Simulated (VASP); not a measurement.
KCl: single point with LDA

KCl:

```
K Cl
1.0
     3.83920    0.00000    0.00000
     0.00000    3.83920    0.00000
     0.00000    0.00000    3.83920
K Cl
1 1
Direct
  0.00000 0.00000 0.00000
  0.50000 0.50000 0.50000
```

- Program: VASP 6.6.1
- Task: single point
- Functional: LDA
- Potentials or basis: VASP PAW LDA potentials, release 64 (K_sv, Cl)
- Cutoff: 500 eV
- k mesh: 3 × 3 × 3
- Occupations: gaussian, width 0.01 eV
- Spin: no spin polarisation

```json
{
  "Pressure": "-3.0 GPa",
  "Band gap on the k mesh": "4.45 eV (least direct gap 4.57 eV)"
}
```

Levels at points of the mesh, in eV from the valence-band top:
```csv
k point,band 5,band 6,band 7,band 8,band 9,band 10,band 11,band 12
"(0.00, 0.00, 0.00)",-11.22,-0.11,-0.11,-0.11,4.45,6.32,6.32,10.56
```

Run time: 7.4 s on 1 thread of Intel Xeon 8259CL, with other jobs on the host, peak memory 0.13 GiB.

Caveat: the k points lie up to 0.55 Å⁻¹ apart; an odd mesh through Γ misses points on the zone boundary, where band edges can lie.
